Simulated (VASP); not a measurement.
# Si11GeO24 (a cell with a defect) in VASP: notebook, part 2 of 2

VASP 6.6.1. Earlier steps stand in the parts before.

## (3) Single point, PBE

Input file INCAR:

```
SYSTEM = Si11GeO24
ALGO = Normal
EDIFF = 1E-6
ENCUT = 520
GGA = PE
GGA_COMPAT = .False.
ISIF = 2
ISMEAR = -1
LASPH = .True.
LCHARG = .False.
LREAL = Auto
LWAVE = .False.
NBANDS = 125
NELM = 120
PREC = Accurate
SIGMA = 0.01
```

Input file KPOINTS:

```
Automatic mesh
0
Gamma
  1 1 1
  0.25 0.25 0.25
```

Input file POSCAR:

```
Si11GeO24
1.0
   -2.5104095144      4.3481568267      5.5092742089
    5.0208190287      0.0000000000      5.5092742089
    5.0208190287      8.6963136534      0.0000000000
Si O Ge
11 24 1
Direct
    0.4058003094      0.9232380296      0.0378372926
    0.9078990467      0.4298906082      0.2793515319
    0.0009541177     -0.0014093018      0.2626195073
    0.5023052324      0.4977308902      0.0114655129
    0.0911096991      0.5696273508      0.4523307392
    0.5971347761      0.0680418127      0.2023746774
    0.4025684796      0.9399945123      0.5364174547
    0.9050737504      0.4293880114      0.7840966586
    0.0024861733      0.0009391596      0.7625609524
    0.1032552198      0.5702291571      0.9456819449
    0.6014521150      0.0679994013      0.7060208382
    0.0622833788      0.4790399074      0.3366086642
    0.5642603770      0.9703260365      0.0925954145
    0.0661793979      0.8064238479      0.3897645752
    0.5667751923      0.3041883516      0.1369655318
    0.1837319034      0.0219816712      0.1174044028
    0.6853169948      0.5380866356      0.3514381955
    0.3104657281      0.4604886073      0.4736059603
    0.8195425212      0.9732582626      0.2200897946
    0.4318432640      0.6871537716      0.0783209608
    0.9342593839      0.1929061505      0.3237429761
    0.4382821256      0.0224272401      0.3600963454
    0.9462132314      0.5179819949      0.1031465943
    0.0689998773      0.4792416146      0.8320089401
    0.5628053075      0.9919868303      0.5863995389
    0.0749132658      0.8074079312      0.8855904132
    0.5826893885      0.3040920595      0.6518897341
    0.1799889009      0.0385781736      0.6151280624
    0.6862179715      0.5277284750      0.8683198301
    0.3251903726      0.4724584669      0.9637729746
    0.8236749748      0.9652731989      0.7228270211
    0.4257302789      0.7035118647      0.5882708814
    0.9314877077      0.1924209871      0.8274787447
    0.4415569774      0.0149422276      0.8618477689
    0.9297227782      0.5228138964      0.6087636952
    0.5015237165      0.5017263768      0.5150209551
```

Potentials or basis: VASP PAW PBE potentials, release 64 (Si, O, Ge_d).

On the command line:

```console
$ cat potpaw_PBE.64/Si/POTCAR potpaw_PBE.64/O/POTCAR potpaw_PBE.64/Ge_d/POTCAR > POTCAR
$ mpirun -np 1 vasp_std > vasp.out
```

It took 2.9 min on 1 thread of Intel Xeon 8259CL, shared host; peak memory 0.53 GiB.

It converged, with:

```
Free energy            : -279.9507 eV
Pressure               : 0.2 GPa
Largest force          : 0.095 eV/Å
Band gap on the k mesh : 5.57 eV
```

Forces on the atoms (eV/Å):
```
Si   0.006 -0.008 -0.003
Si  -0.014 -0.007  0.011
Si   0.006  0.004  0.003
Si   0.007  0.009 -0.001
Si  -0.002 -0.014 -0.011
Si  -0.013 -0.001  0.001
Si   0.017 -0.023  0.019
Si   0.015 -0.008  0.002
Si   0.004  0.017  0.001
Si  -0.011  0.005 -0.003
Si  -0.022  0.004 -0.015
O    0.011 -0.001 -0.006
O    0.010 -0.007 -0.003
O   -0.006 -0.004 -0.002
O   -0.008 -0.005 -0.009
O    0.002  0.013 -0.004
O    0.064  0.030 -0.063
O   -0.006  0.069  0.064
O    0.012  0.007  0.001
O   -0.003 -0.011  0.007
O    0.001 -0.009  0.002
O   -0.006  0.009  0.004
O   -0.010  0.002  0.002
O    0.005 -0.011 -0.010
O    0.010 -0.004 -0.007
O   -0.010 -0.012 -0.005
O    0.025 -0.077  0.037
O   -0.005  0.007 -0.003
O   -0.005  0.012 -0.004
O    0.009  0.005  0.010
O    0.010  0.003  0.005
O   -0.078 -0.018 -0.042
O   -0.006 -0.007  0.006
O   -0.009  0.008  0.001
O   -0.008  0.006  0.008
Ge   0.007  0.015  0.006
```

Stress tensor (GPa, compression positive):
```
 0.23 -0.18 -0.21
-0.18  0.04  0.11
-0.21  0.11  0.21
```

Levels at points of the mesh, in eV from the valence-band top:
```csv
k point,band 99,band 100,band 101,band 102,band 103,band 104
"(0.25, 0.25, 0.25)",-0.17,-0.08,0.00,5.57,6.90,8.07
```

Caveat: the k points lie up to 0.92 Å⁻¹ apart.

## (4) Single point, PBE

Input file INCAR:

```
SYSTEM = Si11GeO24
PREC = Accurate ; ENCUT = 520
EDIFF = 1E-6 ; ISMEAR = -1
SIGMA = 0.01 ; LREAL = Auto
LASPH = .TRUE. ; NELM = 120
ALGO = Normal ; ISIF = 2
LWAVE = .FALSE. ; LCHARG = .FALSE.
GGA = PE ; NELECT = 201.0
NBANDS = 125 ; GGA_COMPAT = .FALSE.
```

KPOINTS is that of step 3.

Input file POSCAR:

```
Si11GeO24
1.0
   -2.5104095144      4.3481568267      5.5092742089
    5.0208190287      0.0000000000      5.5092742089
    5.0208190287      8.6963136534      0.0000000000
Si O Ge
11 24 1
Direct
    0.4033707878      0.9231697042      0.0390373120
    0.9050612083      0.4298180387      0.2807462342
   -0.0016763985     -0.0013572516      0.2642587513
    0.4993799095      0.4976345593      0.0127611192
    0.0884782206      0.5696207274      0.4536404252
    0.5943892034      0.0674133692      0.2036864451
    0.4000607673      0.9397003246      0.5372522860
    0.9022406520      0.4296778945      0.7848471533
   -0.0006032301      0.0010594858      0.7637697610
    0.0996210080      0.5703494916      0.9467954059
    0.5983178508      0.0678824095      0.7069935766
    0.0595175954      0.4803217798      0.3371567099
    0.5625899137      0.9708169770      0.0926106198
    0.0642059458      0.8063262591      0.3910717352
    0.5636659577      0.3037194353      0.1378499114
    0.1815791861      0.0220610835      0.1191407042
    0.6826346674      0.5381344956      0.3531542493
    0.3074479851      0.4593688652      0.4755341586
    0.8168162160      0.9734097454      0.2216798701
    0.4288968902      0.6869358237      0.0798251717
    0.9315588061      0.1927563803      0.3256296313
    0.4351373519      0.0210099547      0.3609478916
    0.9434351182      0.5167117860      0.1043882976
    0.0658554722      0.4805363543      0.8323040671
    0.5597540959      0.9932335566      0.5867069913
    0.0711389168      0.8076095484      0.8871227903
    0.5801100554      0.3040103526      0.6538605320
    0.1774231080      0.0383893368      0.6165791632
    0.6834394165      0.5282915201      0.8696688331
    0.3221077717      0.4731285382      0.9645505572
    0.8209217893      0.9649558095      0.7236148320
    0.4226430495      0.7031844673      0.5903774323
    0.9283499676      0.1928079630      0.8283220364
    0.4386646485      0.0136459256      0.8628716342
    0.9258510590      0.5227779700      0.6095534716
    0.4983703817      0.5016334413      0.5168082026
```

On the command line:

```console
$ cat potpaw_PBE.64/Si/POTCAR potpaw_PBE.64/O/POTCAR potpaw_PBE.64/Ge_d/POTCAR > POTCAR
$ mpirun -np 1 vasp_std > vasp.out
```

Wall time 3.2 min (1 thread of Intel Xeon 8259CL, shared host); peak memory 0.54 GiB.

Results (log left out):

```
Free energy   : -280.5524 eV
Largest force : 0.103 eV/Å
```

Forces in eV/Å, atoms in the order of the input:
```
Si   0.003 -0.011  0.001
Si  -0.009  0.002  0.002
Si   0.011  0.020 -0.003
Si   0.001  0.013  0.006
Si   0.005 -0.009 -0.006
Si  -0.005  0.002 -0.005
Si   0.013 -0.016  0.020
Si   0.016 -0.022  0.002
Si  -0.003  0.011 -0.003
Si  -0.014 -0.007  0.006
Si  -0.031 -0.005 -0.013
O    0.006 -0.009 -0.005
O    0.013 -0.009 -0.007
O   -0.008 -0.011 -0.002
O   -0.008 -0.005 -0.007
O    0.000  0.015 -0.002
O    0.059  0.031 -0.056
O   -0.008  0.074  0.071
O    0.011 -0.001  0.003
O   -0.002 -0.011  0.004
O   -0.005 -0.016  0.006
O   -0.010  0.006  0.009
O   -0.009  0.007  0.004
O    0.010 -0.001 -0.009
O    0.010 -0.001 -0.007
O   -0.008 -0.007 -0.005
O    0.027 -0.079  0.038
O    0.002  0.008 -0.010
O   -0.006  0.016 -0.010
O    0.014  0.005  0.004
O    0.019  0.010  0.007
O   -0.079 -0.020 -0.038
O   -0.003 -0.008  0.001
O   -0.003  0.010  0.003
O   -0.015  0.013  0.006
Ge   0.007  0.006 -0.008
```

Levels at points of the mesh, in eV from the Fermi level:
| k point | band 99 | band 100 | band 101 | band 102 | band 103 | band 104 |
| --- | --- | --- | --- | --- | --- | --- |
| (0.25, 0.25, 0.25) | -0.15 | -0.07 | 0.00 | 5.65 | 6.97 | 8.15 |

Caveat: the k points lie up to 0.92 Å⁻¹ apart, too coarse for converged energies and pressures of a metal; the cell carries a net charge on a neutralising background, which shifts energy and pressure; the cell is charged against a uniform background, so pressure and absolute levels hang on convention; an odd number of electrons without spin polarisation forces a metal; a magnetic or distorted state may lie lower.
